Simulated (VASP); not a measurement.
# HCl in VASP: further runs

The runs below take HCl through single point, with PBE.

Everything below comes from runs of VASP 6.6.1. Logs are shortened: lines on timing, memory, paths and dates and some standing lists are left out, and cuts for length are marked.

### Step 1. The cell of the first run

The cell holds a disordered packing, 12 atoms: a = 6.739 Å, b = 6.739 Å, c = 6.739 Å, α = 90.00°, β = 90.00°, γ = 90.00°.

### Step 2. Single point, PBE

Contents of INCAR:

```
PREC     = Accurate       # precision mode
ENCUT    = 400            # plane-wave cutoff, eV
EDIFF    = 1E-6           # SCF threshold, eV
ISMEAR   = -1             # smearing method
SIGMA    = 0.02           # smearing width, eV
LREAL    = False          # projectors in reciprocal space
LASPH    = True           # aspherical terms in the spheres
NELM     = 120            # most SCF steps
ALGO     = Normal         # electronic algorithm
ISIF     = 2              # what is computed and relaxed
LWAVE    = False          # write WAVECAR
LCHARG   = True           # write CHGCAR
GGA      = PE             # functional
LELF     = True           # ELF
LVHAR    = True         
NBANDS   = 36             # bands
GGA_COMPAT= False
```

Contents of KPOINTS:

```
Automatic mesh
0
Gamma
  1 1 1
```

Contents of POSCAR:

```
HCl
1.0
    6.7386640000      0.0000000000      0.0000000000
    0.0000000000      6.7386640000      0.0000000000
    0.0000000000      0.0000000000      6.7386640000
Cl H
6 6
Direct
    0.8228337249      0.0554709361      0.4290316300
    0.6924666373      0.3242630884      0.8952368006
    0.2773991996      0.2075040394      0.7092948988
    0.3077464613      0.8025032855      0.9554267730
    0.5512665419      0.5586567308      0.4074694925
    0.1152305561      0.4094283377      0.2116740054
    0.9534085688      0.1975910952      0.3845124197
    0.5283243088      0.3624902503      1.0028248923
    0.2783489428      0.1351603226      0.5306393077
    0.4271618232      0.9168879766      0.8314704517
    0.6010686985      0.7163140943      0.3047191550
   -0.0417886988      0.3633361153      0.0934013033
```

Potentials or basis: VASP PAW PBE potentials, release 64 (Cl, H).

On the command line:

```
cat potpaw_PBE.64/Cl/POTCAR potpaw_PBE.64/H/POTCAR > POTCAR
mpirun -np 1 vasp_gam > vasp.out
```

OUTCAR:

```text
PREC = Accurate
   ENCUT = 400
   EDIFF = 1E-6
   ISMEAR = -1
   LREAL = False
   LASPH = True
   NELM = 120
   ISIF = 2
   GGA = PE

 ion  position               nearest neighbor table
   1  0.823  0.055  0.429-   7 1.33
   2  0.692  0.324  0.895-   8 1.35
   3  0.277  0.208  0.709-   9 1.30
   4  0.308  0.803  0.955-  10 1.39
   5  0.551  0.559  0.407-  11 1.31
   6  0.115  0.409  0.212-  12 1.36
   7  0.953  0.198  0.385-   1 1.33
   8  0.528  0.362  0.003-   2 1.35
   9  0.278  0.135  0.531-   3 1.30
  10  0.427  0.917  0.831-   4 1.39
  11  0.601  0.716  0.305-   5 1.31
  12  0.958  0.363  0.093-   6 1.36

  LATTYP: Found a simple cubic cell.
 ALAT       =     6.7386640000

  Lattice vectors:

 A1 = (   6.7386640000,   0.0000000000,   0.0000000000)
 A2 = (   0.0000000000,   6.7386640000,   0.0000000000)
 A3 = (   0.0000000000,   0.0000000000,   6.7386640000)

Analysis of symmetry for initial positions (statically):
=====================================================================
 Subroutine PRICEL returns:
 Original cell was already a primitive cell.

 Routine SETGRP: Setting up the symmetry group for a
 simple cubic supercell.

 Subroutine GETGRP returns: Found  1 space group operations
 (whereof  1 operations were pure point group operations)
 out of a pool of 48 trial point group operations.

The static configuration has the point symmetry C_1 .

Analysis of symmetry for dynamics (positions and initial velocities):
=====================================================================
 Subroutine PRICEL returns:
 Original cell was already a primitive cell.

 Routine SETGRP: Setting up the symmetry group for a
 simple cubic supercell.

 Subroutine GETGRP returns: Found  1 space group operations
 (whereof  1 operations were pure point group operations)
 out of a pool of 48 trial point group operations.

The dynamic configuration has the point symmetry C_1 .

 Subroutine INISYM returns: Found  1 space group operations
 (whereof  1 operations are pure point group operations),
 and found     1 'primitive' translations

----------------------------------------------------------------------------------------

                                     Primitive cell
[... 94 lines left out ...]
   ISYM   =      2    0-nonsym 1-usesym 2-fastsym
   POTIM  = 0.5000    time-step for ionic-motion
   TEBEG  =    0.0;   TEEND  =   0.0 temperature during run
   PSTRESS=    0.0 pullay stress
   NELECT =      48.0000    total number of electrons
   NUPDOWN=      -1.0000    fix difference up-down
   EMIN   =  10.00;   EMAX   =-10.00  energy-range for DOS
   EFERMI =   0.00;   METHOD = LEGACY
   ISMEAR =    -1;   SIGMA  =   0.02  broadening in eV -4-tet -1-fermi 0-gaus
   EFERMI_NEDOS =   21; number of points for ismear=-14 and -15
   IALGO  =     38    algorithm
   IMIX   =      4    mixing-type and parameters
     AMIX     =   0.40;   BMIX     =  1.00
     AMIX_MAG =   1.60;   BMIX_MAG =  1.00
  volume/ion in A,a.u.               =      25.50       172.08
  Fermi-wavevector in a.u.,A,eV,Ry     =   0.882907  1.668452 10.606069  0.779524
  Thomas-Fermi vector in A             =   2.003601
   LORBIT       =      0    0 simple, 1 ext, 2 COOP (PROOUT), +10 PAW based schemes
   GGA     = PE    functional components
   LHFCALC =     F    Hartree Fock is set to
   AEXX    =    0.0000 exact exchange contribution
   IVDW    =     0    specifies the selected vdW correction
   LEPSILON=     F    determine dielectric tensor
   LRPA    =     F    only Hartree local field effects (RPA)
 non-spin polarized calculation
  energy-cutoff  :      400.00
  volume of cell :      306.00
 maximum number of plane-waves:      2749
 NGX is ok and might be reduce to    42

 number of electron      47.9999999 magnetization

 Free energy of the ion-electron system (eV)
  ---------------------------------------------------
  ext. energy  EPLUGINS =         0.00000000
  ---------------------------------------------------
  free energy    TOTEN  =       -36.40107901 eV

  energy without entropy =      -36.40107901  energy(sigma->0) =      -36.40107901

 E-fermi :  -2.9057     XC(G=0):  -6.0905

 val. band max:       -3.4520877562   @ k =   0.0000   0.0000   0.0000
 cond. band min:       1.4889166850   @ k =   0.0000   0.0000   0.0000
 fundamental gap:      4.9410044413
 Fermi energy:        -2.9057218728

 k-point     1 :       0.0000    0.0000    0.0000
  band No.  band energies     occupation
      1     -17.7534      2.00000
      2     -17.4680      2.00000
      3     -17.2979      2.00000
      4     -17.1534      2.00000
      5     -16.8395      2.00000
      6     -16.6323      2.00000
[... 28 lines left out ...]
     35       6.1835      0.00000
     36       6.2957      0.00000

------------------------ aborting loop because EDIFF is reached ----------------------------------------

  FORCE on cell =-STRESS in cart. coord.  units (eV):
  Direction    XX          YY          ZZ          XY          YZ          ZX
  --------------------------------------------------------------------------------------
  -------------------------------------------------------------------------------------
  Total       -2.5996926     -0.2611187     -1.2174070     -1.0259677     -0.0450472      2.0960775
  in kB      -13.6116626     -1.3671848     -6.3741893     -5.3718376     -0.2358616     10.9747975
  external PRESSURE =      -7.1176789 kB  Pullay stress =       0.0000000 kB

 VOLUME and BASIS-vectors are now :
 -----------------------------------------------------------------------------
  energy-cutoff  :      400.00
  volume of cell :      306.00
      direct lattice vectors                 reciprocal lattice vectors
     6.738664000  0.000000000  0.000000000     0.148397368  0.000000000  0.000000000
     0.000000000  6.738664000  0.000000000     0.000000000  0.148397368  0.000000000
     0.000000000  0.000000000  6.738664000     0.000000000  0.000000000  0.148397368

 POSITION                                       TOTAL-FORCE (eV/Angst)
 -----------------------------------------------------------------------------------
      5.54480      0.37380      2.89110         0.385300      0.246423     -0.039989
      4.66630      2.18510      6.03270        -0.729796      0.294825      0.903029
      1.86930      1.39830      4.77970        -0.333022      0.086655     -0.765934
      2.07380      5.40780      6.43830         1.448630      0.845964     -1.036839
      3.71480      3.76460      2.74580         0.243892      0.658934     -0.233961
      0.77650      2.75900      1.42640        -0.892232     -0.264766     -0.735299
      6.42470      1.33150      2.59110        -0.537655     -0.430935      0.051397
      3.56020      2.44270      0.01904         1.248382     -0.152761     -0.598545
      1.87570      0.91080      3.57580        -0.025228      0.097373      0.255112
      2.87850      6.17860      5.60300        -1.356780     -1.198686      1.372679
      4.05040      4.82700      2.05340        -0.185598     -0.504597      0.253219
      6.45706      2.44840      0.62940         0.734107      0.321571      0.575132
 -----------------------------------------------------------------------------------
    total drift:                                0.000346      0.000751      0.000524

  FREE ENERGIE OF THE ION-ELECTRON SYSTEM (eV)
  ---------------------------------------------------
  free  energy   TOTEN  =       -36.4010790119 eV

  energy  without entropy=      -36.4010790119  energy(sigma->0) =      -36.40107901
```

OSZICAR:

```text
N       E                     dE             d eps       ncg     rms          rms(c)
DAV:   1     0.410578540202E+03    0.41058E+03   -0.18583E+04    72   0.920E+02
DAV:   2     0.137786058872E+02   -0.39680E+03   -0.37091E+03   100   0.217E+02
DAV:   3    -0.361100743696E+02   -0.49889E+02   -0.49679E+02    88   0.892E+01
DAV:   4    -0.371524373972E+02   -0.10424E+01   -0.10413E+01    88   0.156E+01
DAV:   5    -0.371757419667E+02   -0.23305E-01   -0.23303E-01    84   0.238E+00    0.172E+01
DAV:   6    -0.365247032025E+02    0.65104E+00   -0.87031E-01    80   0.361E+00    0.101E+01
DAV:   7    -0.364048281062E+02    0.11988E+00   -0.74151E-01    84   0.342E+00    0.209E+00
DAV:   8    -0.364001902689E+02    0.46378E-02   -0.80889E-02    80   0.126E+00    0.713E-01
DAV:   9    -0.364008425021E+02   -0.65223E-03   -0.45264E-03    88   0.324E-01    0.225E-01
DAV:  10    -0.364010308181E+02   -0.18832E-03   -0.14367E-03    76   0.161E-01    0.602E-02
DAV:  11    -0.364010573339E+02   -0.26516E-04   -0.72004E-05    88   0.483E-02    0.507E-02
DAV:  12    -0.364010776224E+02   -0.20288E-04   -0.53761E-05    72   0.351E-02    0.323E-02
DAV:  13    -0.364010799340E+02   -0.23116E-05   -0.21700E-05    84   0.241E-02    0.920E-03
DAV:  14    -0.364010790119E+02    0.92207E-06   -0.30639E-06    68   0.837E-03
   1 F= -.36401079E+02 E0= -.36401079E+02  d E =-.155376E-11
```

stdout:

```text
POSCAR found type information on POSCAR ClH
 POSCAR found :  2 types and      12 ions
 scaLAPACK will be used
 LDA part: xc-table for (Slater+PW92), standard interpolation
 POSCAR, INCAR and KPOINTS ok, starting setup
 FFT: planning ... GRIDC
 FFT: planning ... GRID_SOFT
 FFT: planning ... GRID
 WAVECAR not read
 entering main loop
```

It took 22 s on 1 thread of Intel Xeon 8481C, shared host; peak memory 0.3 GiB.

What came out:

* Free energy: -36.4011 eV
* Pressure: -0.7 GPa
* Largest force: 2.272 eV/Å

Forces on the atoms (eV/Å):
```
Cl   0.385  0.246 -0.040
Cl  -0.730  0.295  0.903
Cl  -0.333  0.087 -0.766
Cl   1.449  0.846 -1.037
Cl   0.244  0.659 -0.234
Cl  -0.892 -0.265 -0.735
H   -0.538 -0.431  0.051
H    1.248 -0.153 -0.599
H   -0.025  0.097  0.255
H   -1.357 -1.199  1.373
H   -0.186 -0.505  0.253
H    0.734  0.322  0.575
```

Stress tensor (GPa, compression positive):
```
-1.36 -0.54  1.10
-0.54 -0.14 -0.02
 1.10 -0.02 -0.64
```

Caveat: the k points lie up to 0.93 Å⁻¹ apart, too coarse for converged energies, forces and pressures; the atoms stand as in a frame of molecular dynamics.

### Step 3. Single point, PBE

Contents of INCAR:

```
SYSTEM = HCl
PREC = Accurate
ENCUT = 400
EDIFF = 1E-6
ISMEAR = -1
SIGMA = 0.02
LREAL = .False.
LASPH = .True.
NELM = 120
ALGO = Normal
ISIF = 2
LWAVE = .False.
LCHARG = .False.
GGA = PE
NBANDS = 36
GGA_COMPAT = .False.
```

Contents of KPOINTS:

```
Automatic mesh
0
Gamma
  1 1 1
  0 0 0
```

Contents of POSCAR:

```
HCl
1.0
    6.7386640000      0.0000000000      0.0000000000
    0.0000000000      6.7386640000      0.0000000000
    0.0000000000      0.0000000000      6.7386640000
Cl H
6 6
Direct
    0.8191089510      0.0406757185      0.4269243874
    0.7205285796      0.3181045976      0.9052239435
    0.2450930926      0.2295410485      0.6762022858
    0.3078800189      0.7814160196      0.9661855822
    0.5570837187      0.5885736401      0.4102296835
    0.1154383124      0.4002128612      0.2221805391
    0.9399044084      0.1847695626      0.3633806345
    0.5958599509      0.3794075502      1.0490061531
    0.2956075566      0.0891868180      0.5546945211
    0.3421746506      0.9063962827      0.8074152384
    0.6243225660      0.7433669345      0.3128216513
   -0.0194400552      0.3764396029      0.0812178794
```

Potentials or basis: VASP PAW PBE potentials, release 64 (Cl, H).

On the command line:

```
cat potpaw_PBE.64/Cl/POTCAR potpaw_PBE.64/H/POTCAR > POTCAR
mpirun -np 1 vasp_gam > vasp.out
```

Wall time 24 s (1 thread of Intel Xeon (Emerald Rapids), shared host); peak memory 0.3 GiB.

It converged, with:

```
Free energy   : -36.6750 eV
Pressure      : -0.7 GPa
Largest force : 2.114 eV/Å
```

Forces in eV/Å, atoms in the order of the input:
```
Cl   0.262  0.278 -0.086
Cl  -0.769  0.388  0.930
Cl   0.220 -0.262 -0.052
Cl   0.396  1.163 -1.569
Cl   0.215  0.459 -0.257
Cl  -0.257 -0.023 -0.287
H   -0.362 -0.374  0.091
H    0.820 -0.336 -0.875
H   -0.107  0.244 -0.017
H   -0.363 -1.159  1.730
H   -0.162 -0.439  0.240
H    0.107  0.061  0.154
```

Stress tensor (GPa, compression positive):
```
-0.22  0.05  1.02
 0.05 -0.80  0.19
 1.02  0.19 -0.94
```

Levels at points of the mesh, in eV from the Fermi level:
```tsv
k point	band 20	band 21	band 22	band 23	band 24	band 25	band 26	band 27	band 28	band 29
(0.00, 0.00, 0.00)	-0.91	-0.75	-0.64	-0.52	-0.50	4.67	6.05	6.33	6.52	6.85
```

Caveat: the k points lie up to 0.93 Å⁻¹ apart, too coarse for converged energies, forces and pressures; the atoms stand as in a frame of molecular dynamics.
